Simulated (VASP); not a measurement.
# PtSe2 (P-3m1) in VASP: further runs

The runs below take PtSe2 through single point, with PBE, LDA, r2SCAN+rVV10.

Program: VASP 6.6.1. These are calculated values, not measurements. Logs are shortened: lines on timing, memory, paths and dates and some standing lists are left out, and cuts for length are marked.

**1. The cell of the first run**

It takes space group P-3m1 (No. 164, trigonal). The conventional cell has a = 3.729 Å, b = 3.729 Å, c = 5.277 Å, α = 90.00°, β = 90.00°, γ = 120.00°. Within 3.3 Å of Pt (site symmetry -3m) lie 6 Se at 2.51 Å. Within 3.5 Å of Se (site symmetry 3m) lie 3 Pt at 2.51 Å and 6 Se at 3.37 to 3.44 Å.

**2. Single point, PBE**

INCAR reads:

```
SYSTEM = PtSe2
PREC = Accurate
ENCUT = 520
EDIFF = 1E-6
ISMEAR = -1
SIGMA = 0.02
LREAL = .False.
LASPH = .True.
NELM = 80
ALGO = Normal
ISIF = 2
LWAVE = .False.
LCHARG = .True.
GGA = PE
LELF = .True.
LVHAR = .True.
NBANDS = 18
```

KPOINTS reads:

```
Automatic mesh
0
Gamma
  12 12 6
  0 0 0
```

POSCAR reads:

```
PtSe2
1.0
    3.7286604218      0.0000000000      0.0000000000
   -1.8643302109      3.2291146474      0.0000000000
    0.0000000000      0.0000000000      5.2770285205
Pt Se
1 2
Direct
    0.0000000000      0.0000000000      0.0000000000
    0.3333333333      0.6666666667      0.2462224555
    0.6666666667      0.3333333333      0.7537775445
```

Potentials or basis: VASP PAW PBE potentials, release 64 (Pt, Se).

Launch:

```console
$ cat potpaw_PBE.64/Pt/POTCAR potpaw_PBE.64/Se/POTCAR > POTCAR
$ mpirun -np 1 vasp_std > vasp.out
```

OUTCAR:

```text
SYSTEM = PtSe2
   PREC = Accurate
   ENCUT = 520
   EDIFF = 1E-6
   ISMEAR = -1
   LREAL = .False.
   LASPH = .True.
   NELM = 80
   ISIF = 2
   GGA = PE

 ion  position               nearest neighbor table
   1  0.000  0.000  0.000-   2 2.51   3 2.51   3 2.51   2 2.51   3 2.51   2 2.51
   2  0.333  0.667  0.246-   1 2.51   1 2.51   1 2.51
   3  0.667  0.333  0.754-   1 2.51   1 2.51   1 2.51

  LATTYP: Found a hexagonal cell.
 ALAT       =     3.7286604218
 C/A-ratio  =     1.4152612262

  Lattice vectors:

 A1 = (   3.7286604218,   0.0000000000,   0.0000000000)
 A2 = (  -1.8643302109,   3.2291146474,   0.0000000000)
 A3 = (   0.0000000000,   0.0000000000,   5.2770285205)

Analysis of symmetry for initial positions (statically):
=====================================================================
 Subroutine PRICEL returns:
 Original cell was already a primitive cell.

 Routine SETGRP: Setting up the symmetry group for a
 hexagonal supercell.

 Subroutine GETGRP returns: Found 12 space group operations
 (whereof 12 operations were pure point group operations)
 out of a pool of 24 trial point group operations.

The static configuration has the point symmetry D_3d.

Analysis of symmetry for dynamics (positions and initial velocities):
=====================================================================
 Subroutine PRICEL returns:
 Original cell was already a primitive cell.

 Routine SETGRP: Setting up the symmetry group for a
 hexagonal supercell.

 Subroutine GETGRP returns: Found 12 space group operations
 (whereof 12 operations were pure point group operations)
 out of a pool of 24 trial point group operations.

The dynamic configuration has the point symmetry D_3d.

 Subroutine INISYM returns: Found 12 space group operations
 (whereof 12 operations are pure point group operations),
 and found     1 'primitive' translations

----------------------------------------------------------------------------------------

                                     Primitive cell

  volume of cell :      63.5369

  direct lattice vectors                    reciprocal lattice vectors
     3.728660422  0.000000000  0.000000000     0.268192833  0.154841204  0.000000000
    -1.864330211  3.229114647  0.000000000     0.000000000  0.309682408  0.000000000
     0.000000000  0.000000000  5.277028521     0.000000000  0.000000000  0.189500587

  length of vectors
     3.728660422  3.728660422  5.277028521     0.309682408  0.309682408  0.189500587

  position of ions in fractional coordinates (direct lattice)
     0.000000000  0.000000000  0.000000000
     0.333333333  0.666666667  0.246222456
     0.666666667  0.333333333  0.753777544

  ion indices of the primitive-cell ions
   primitive index   ion index
                 1           1
                 2           2
                 3           3

----------------------------------------------------------------------------------------

 KPOINTS: Automatic mesh

Automatic generation of k-mesh.
 Grid dimensions read from file:
 generate k-points for:   12   12    6

 Generating k-lattice:

  Cartesian coordinates                     Fractional coordinates (reciprocal lattice)
     0.022349403  0.012903434  0.000000000     0.083333333  0.000000000  0.000000000
     0.000000000  0.025806867  0.000000000     0.000000000  0.083333333  0.000000000
     0.000000000  0.000000000  0.031583431     0.000000000  0.000000000  0.166666667

  Length of vectors
     0.025806867  0.025806867  0.031583431

  Shift w.r.t. Gamma in fractional coordinates (k-lattice)
     0.000000000  0.000000000  0.000000000

 Subroutine IBZKPT returns following result:
 ===========================================

 Found    100 irreducible k-points:

 Following reciprocal coordinates:
            Coordinates               Weight
  0.000000  0.000000  0.000000      1.000000
  0.083333 -0.000000  0.000000      6.000000
  0.166667 -0.000000  0.000000      6.000000
  0.250000 -0.000000  0.000000      6.000000
  0.333333 -0.000000  0.000000      6.000000
  0.416667 -0.000000  0.000000      6.000000
[... 16 lines left out ...]
  0.166667 -0.000000  0.166667      6.000000
  0.000000  0.166667  0.166667      6.000000
 [... further k-points ...]
   k-points           NKPTS =    100   k-points in BZ     NKDIM =    100   number of bands    NBANDS=     18
   number of dos      NEDOS =    301   number of ions     NIONS =      3
   total plane-waves  NPLWV =  31360
   dimension x,y,z NGX =    28 NGY =   28 NGZ =   40
   dimension x,y,z NGXF=    56 NGYF=   56 NGZF=   80
   ions per type =               1   2
   NGX,Y,Z   is equivalent  to a cutoff of  12.48, 12.48, 12.60 a.u.
   NGXF,Y,Z  is equivalent  to a cutoff of  24.97, 24.97, 25.20 a.u.
 SYSTEM =  PtSe2
   PREC   = accura    normal or accurate (medium, high low for compatibility)
   ISTART =      0    job   : 0-new  1-cont  2-samecut
   ICHARG =      2    charge: 1-file 2-atom 10-const
   ISPIN  =      1    spin polarized calculation?
   LNONCOLLINEAR =      F non collinear calculations
   LSORBIT =      F    spin-orbit coupling
   LASPH  =      T    aspherical Exc in radial PAW
   ENCUT  =  520.0 eV  38.22 Ry    6.18 a.u.   6.93  6.93  9.81*2*pi/ulx,y,z
   NELM   =     80;   NELMIN=  2; NELMDL= -5     # of ELM steps
   EDIFF  = 0.1E-05   stopping-criterion for ELM
   LREAL  =      F    real-space projection
   EDIFFG = 0.1E-04   stopping-criterion for IOM
   NSW    =      0    number of steps for IOM
   IBRION =     -1    ionic relax: 0-MD 1-quasi-New 2-CG
   NFREE  =      0    steps in history (QN), initial steepest desc. (CG)
   ISIF   =      2    stress and relaxation
   ISYM   =      2    0-nonsym 1-usesym 2-fastsym
   POTIM  = 0.5000    time-step for ionic-motion
   TEBEG  =    0.0;   TEEND  =   0.0 temperature during run
   PSTRESS=    0.0 pullay stress
   NELECT =      22.0000    total number of electrons
   NUPDOWN=      -1.0000    fix difference up-down
   EMIN   =  10.00;   EMAX   =-10.00  energy-range for DOS
   EFERMI =   0.00;   METHOD = LEGACY
   ISMEAR =    -1;   SIGMA  =   0.02  broadening in eV -4-tet -1-fermi 0-gaus
   EFERMI_NEDOS =   21; number of points for ismear=-14 and -15
   IALGO  =     38    algorithm
   IMIX   =      4    mixing-type and parameters
     AMIX     =   0.40;   BMIX     =  1.00
     AMIX_MAG =   1.60;   BMIX_MAG =  1.00
  volume/ion in A,a.u.               =      21.18       142.92
  Fermi-wavevector in a.u.,A,eV,Ry     =   1.149583  2.172398 17.980670  1.321542
  Thomas-Fermi vector in A             =   2.286252
   LORBIT       =      0    0 simple, 1 ext, 2 COOP (PROOUT), +10 PAW based schemes
   GGA     = PE    functional components
   LHFCALC =     F    Hartree Fock is set to
   AEXX    =    0.0000 exact exchange contribution
   IVDW    =     0    specifies the selected vdW correction
   LEPSILON=     F    determine dielectric tensor
   LRPA    =     F    only Hartree local field effects (RPA)
 non-spin polarized calculation
  energy-cutoff  :      520.00
  volume of cell :       63.54
 maximum number of plane-waves:      1728
   NGX = 13   NGY = 13   NGZ = 19

 number of electron      21.9999999 magnetization

 Free energy of the ion-electron system (eV)
  ---------------------------------------------------
  ext. energy  EPLUGINS =         0.00000000
  ---------------------------------------------------
  free energy    TOTEN  =       -14.24638245 eV

  energy without entropy =      -14.24555599  energy(sigma->0) =      -14.24596922

 E-fermi :   6.0270     XC(G=0): -10.3852

 val. band max:        5.9669042775   @ k =   0.0000   0.1667   0.1667
 cond. band min:       6.0312282509   @ k =   0.3333   0.3333   0.0000
 fundamental gap:      0.0643239734
 Fermi energy:         6.0270170722

 k-point     1 :       0.0000    0.0000    0.0000
  band No.  band energies     occupation
      1      -9.4167      2.00000
      2      -6.9437      2.00000
      3      -0.9589      2.00000
      4      -0.2379      2.00000
      5      -0.2379      2.00000
      6       2.0857      2.00000
[... 10 lines left out ...]
     17      13.3649      0.00000
     18      17.6559      0.00000

 k-point     2 :       0.0833   -0.0000    0.0000
  band No.  band energies     occupation
      1      -9.3409      2.00000
      2      -6.9680      2.00000
      3      -0.8680      2.00000
      4      -0.1988      2.00000
      5      -0.1903      2.00000
      6       1.9842      2.00000
[... 10 lines left out ...]
     17      13.6246      0.00000
     18      16.5188      0.00000

 k-point     3 :       0.1667   -0.0000    0.0000
  band No.  band energies     occupation
      1      -9.1215      2.00000
      2      -7.0364      2.00000
      3      -0.6113      2.00000
      4      -0.0731      2.00000
      5      -0.0603      2.00000
      6       1.5978      2.00000
[... 10 lines left out ...]
     17      14.2320      0.00000
     18      15.0555      0.00000

 k-point     4 :       0.2500   -0.0000    0.0000
  band No.  band energies     occupation
      1      -8.7850      2.00000
      2      -7.1384      2.00000
      3      -0.2905      2.00000
      4       0.1089      2.00000
      5       0.1818      2.00000
      6       0.8943      2.00000
[... 375 lines left out ...]
      4      -0.1943      2.00000
      5      -0.1235      2.00000
      6       1.9610      2.00000
[... 10 lines left out ...]
     17      13.8003      0.00000
     18      15.5638      0.00000

 k-point    23 :       0.1667   -0.0000    0.1667
  band No.  band energies     occupation
      1      -9.0369      2.00000
      2      -7.2011      2.00000
      3      -0.4862      2.00000
      4      -0.0295      2.00000
      5       0.0224      2.00000
      6       1.6421      2.00000
[... 10 lines left out ...]
     17      13.7576      0.00000
     18      14.6143      0.00000

 k-point    24 :       0.0000    0.1667    0.1667
  band No.  band energies     occupation
      1      -9.0450      2.00000
      2      -7.1795      2.00000
      3      -0.6174      2.00000
      4      -0.0811      2.00000
      5       0.1507      2.00000
      6       1.5092      2.00000
[... 10 lines left out ...]
     17      14.3913      0.00000
     18      14.6932      0.00000

 [... further k-points ...]

------------------------ aborting loop because EDIFF is reached ----------------------------------------

  FORCE on cell =-STRESS in cart. coord.  units (eV):
  Direction    XX          YY          ZZ          XY          YZ          ZX
  --------------------------------------------------------------------------------------
  -------------------------------------------------------------------------------------
  Total        1.7173868      1.7173868      1.0287603      0.0000000      0.0000000     -0.0000000
  in kB       43.3064872     43.3064872     25.9417364      0.0000000      0.0000000     -0.0000000
  external PRESSURE =      37.5182369 kB  Pullay stress =       0.0000000 kB

 VOLUME and BASIS-vectors are now :
 -----------------------------------------------------------------------------
  energy-cutoff  :      520.00
  volume of cell :       63.54
      direct lattice vectors                 reciprocal lattice vectors
     3.728660422  0.000000000  0.000000000     0.268192833  0.154841204  0.000000000
    -1.864330211  3.229114647  0.000000000     0.000000000  0.309682408  0.000000000
     0.000000000  0.000000000  5.277028521     0.000000000  0.000000000  0.189500587

 POSITION                                       TOTAL-FORCE (eV/Angst)
 -----------------------------------------------------------------------------------
      0.00000      0.00000      0.00000        -0.000000      0.000000      0.000000
     -0.00000      2.15274      1.29932         0.000000     -0.000000      0.172664
      1.86433      1.07637      3.97771        -0.000000      0.000000     -0.172664
 -----------------------------------------------------------------------------------
    total drift:                               -0.000000      0.000000      0.000000

  FREE ENERGIE OF THE ION-ELECTRON SYSTEM (eV)
  ---------------------------------------------------
  free  energy   TOTEN  =       -14.2463824504 eV

  energy  without entropy=      -14.2455559910  energy(sigma->0) =      -14.24596922
```

It took 54 s on 1 thread of AMD EPYC 9R45 (Zen 5), shared host; peak memory 0.23 GiB.

What came out:

```yaml
Free_energy: -14.2464 eV
Pressure: 3.8 GPa
Largest_force: 0.173 eV/Å
Band_gap_on_the_k_mesh: zero (bands 11 and 12 overlap by 0.16 eV)
```

Forces on the atoms (eV/Å):
```
Pt   0.000  0.000  0.000
Se   0.000  0.000  0.173
Se   0.000  0.000 -0.173
```

Stress tensor (GPa, compression positive):
```
4.33 0.00 0.00
0.00 4.33 0.00
0.00 0.00 2.59
```

Levels at points of the mesh, in eV from the Fermi level:
| k point | band 7 | band 8 | band 9 | band 10 | band 11 | band 12 | band 13 | band 14 | band 15 | band 16 |
| --- | --- | --- | --- | --- | --- | --- | --- | --- | --- | --- |
| (0.00, 0.00, 0.00) | -3.94 | -2.62 | -1.04 | -1.04 | 0.16 | 1.50 | 1.50 | 3.82 | 3.99 | 7.34 |
| (0.50, 0.00, 0.00) | -3.56 | -3.41 | -3.35 | -3.30 | -2.96 | 0.68 | 2.13 | 4.60 | 5.66 | 7.01 |
| (0.00, 0.00, 0.50) | -3.96 | -2.90 | -1.82 | -1.37 | -1.37 | 2.15 | 2.15 | 4.73 | 6.05 | 6.91 |
| (0.50, 0.00, 0.50) | -3.51 | -3.42 | -3.15 | -2.76 | -1.54 | 1.05 | 1.46 | 4.21 | 4.76 | 6.87 |

Caveat: the cell stands under pressure; spin-orbit coupling is left out, which moves the levels of the heavy elements.

**3. Single point, LDA**

INCAR reads:

```
SYSTEM = PtSe2
PREC     = Accurate       ! precision mode
ENCUT    = 520            ! plane-wave cutoff, eV
EDIFF    = 1E-7           ! SCF threshold, eV
ISMEAR   = -1             ! smearing method
SIGMA    = 0.02           ! smearing width, eV
LREAL    = .FALSE.        ! projectors in reciprocal space
LASPH    = .TRUE.         ! aspherical terms in the spheres
NELM     = 80             ! most SCF steps
ALGO     = Normal         ! electronic algorithm
ISIF     = 2              ! what is computed and relaxed
LWAVE    = .FALSE.        ! write WAVECAR
LCHARG   = .TRUE.         ! write CHGCAR
GGA      = CA             ! functional
LELF     = .TRUE.         ! ELF
LVHAR    = .TRUE.       
NBANDS   = 18             ! bands
```

KPOINTS reads:

```
regular mesh
0
G
  12 12 6
  0 0 0
```

POSCAR is that of step 2.

Potentials or basis: VASP PAW LDA potentials, release 64 (Pt, Se).

Launch:

```console
$ cat potpaw_LDA.64/Pt/POTCAR potpaw_LDA.64/Se/POTCAR > POTCAR
$ mpirun -np 1 vasp_std > vasp.out
```

OUTCAR:

```text
SYSTEM = PtSe2
   PREC = Accurate
   ENCUT = 520
   EDIFF = 1E-7
   ISMEAR = -1
   LREAL = .FALSE.
   LASPH = .TRUE.
   NELM = 80
   ISIF = 2
   GGA = CA

 ion  position               nearest neighbor table
   1  0.000  0.000  0.000-   2 2.51   3 2.51   3 2.51   2 2.51   3 2.51   2 2.51
   2  0.333  0.667  0.246-   1 2.51   1 2.51   1 2.51
   3  0.667  0.333  0.754-   1 2.51   1 2.51   1 2.51

  LATTYP: Found a hexagonal cell.
 ALAT       =     3.7286604218
 C/A-ratio  =     1.4152612262

  Lattice vectors:

 A1 = (   3.7286604218,   0.0000000000,   0.0000000000)
 A2 = (  -1.8643302109,   3.2291146474,   0.0000000000)
 A3 = (   0.0000000000,   0.0000000000,   5.2770285205)

Analysis of symmetry for initial positions (statically):
=====================================================================
 Subroutine PRICEL returns:
 Original cell was already a primitive cell.

 Routine SETGRP: Setting up the symmetry group for a
 hexagonal supercell.
[... 164 lines left out ...]
  free energy    TOTEN  =       -17.01797777 eV

  energy without entropy =      -17.01688624  energy(sigma->0) =      -17.01743200

 E-fermi :   5.9509     XC(G=0): -10.6672

 val. band max:        5.9456404260   @ k =   0.0000   0.1667   0.1667
 cond. band min:       5.9636435410   @ k =   0.0000   0.2500   0.3333
 fundamental gap:      0.0180031150
 Fermi energy:         5.9509256099

 k-point     1 :       0.0000    0.0000    0.0000
  band No.  band energies     occupation
      1      -9.4656      2.00000
      2      -6.9906      2.00000
      3      -1.0084      2.00000
      4      -0.2925      2.00000
      5      -0.2925      2.00000
      6       2.0598      2.00000
[... 481 lines left out ...]
      5       0.1058      2.00000
      6       1.4687      2.00000
[... 10 lines left out ...]
     17      14.2019      0.00000
     18      14.6303      0.00000

 [... further k-points ...]

------------------------ aborting loop because EDIFF is reached ----------------------------------------

  FORCE on cell =-STRESS in cart. coord.  units (eV):
  Direction    XX          YY          ZZ          XY          YZ          ZX
  --------------------------------------------------------------------------------------
  -------------------------------------------------------------------------------------
  Total       -1.1029811     -1.1029811     -1.5739869     -0.0000000      0.0000000      0.0000000
  in kB      -27.8133247    -27.8133247    -39.6904442     -0.0000000      0.0000000      0.0000000
  external PRESSURE =     -31.7723645 kB  Pullay stress =       0.0000000 kB

 VOLUME and BASIS-vectors are now :
 -----------------------------------------------------------------------------
  energy-cutoff  :      520.00
  volume of cell :       63.54
      direct lattice vectors                 reciprocal lattice vectors
     3.728660422  0.000000000  0.000000000     0.268192833  0.154841204  0.000000000
    -1.864330211  3.229114647  0.000000000     0.000000000  0.309682408  0.000000000
     0.000000000  0.000000000  5.277028521     0.000000000  0.000000000  0.189500587

 POSITION                                       TOTAL-FORCE (eV/Angst)
 -----------------------------------------------------------------------------------
      0.00000      0.00000      0.00000        -0.000000      0.000000      0.000000
     -0.00000      2.15274      1.29932         0.000000      0.000000     -0.204290
      1.86433      1.07637      3.97771         0.000000     -0.000000      0.204290
 -----------------------------------------------------------------------------------
    total drift:                               -0.000000      0.000000      0.000000

  FREE ENERGIE OF THE ION-ELECTRON SYSTEM (eV)
  ---------------------------------------------------
  free  energy   TOTEN  =       -17.0179777721 eV

  energy  without entropy=      -17.0168862376  energy(sigma->0) =      -17.01743200
```

Wall time 52 s (1 thread of AMD EPYC 9R45 (Zen 5), shared host); peak memory 0.21 GiB.

Results:

| Quantity | Value |
| --- | --- |
| Free energy | -17.0180 eV |
| Pressure | -3.2 GPa |
| Largest force | 0.204 eV/Å |
| Band gap on the k mesh | zero (bands 11 and 12 overlap by 0.22 eV) |

Forces in eV/Å, atoms in the order of the input:
```
Pt   0.000  0.000  0.000
Se   0.000  0.000 -0.204
Se   0.000  0.000  0.204
```

Caveat: the cell stands under tension; spin-orbit coupling is left out, which moves the levels of the heavy elements.

(Continued in part 2 of 2.)

The gap in the log of VASP goes by the Fermi energy; the results here count the filled bands.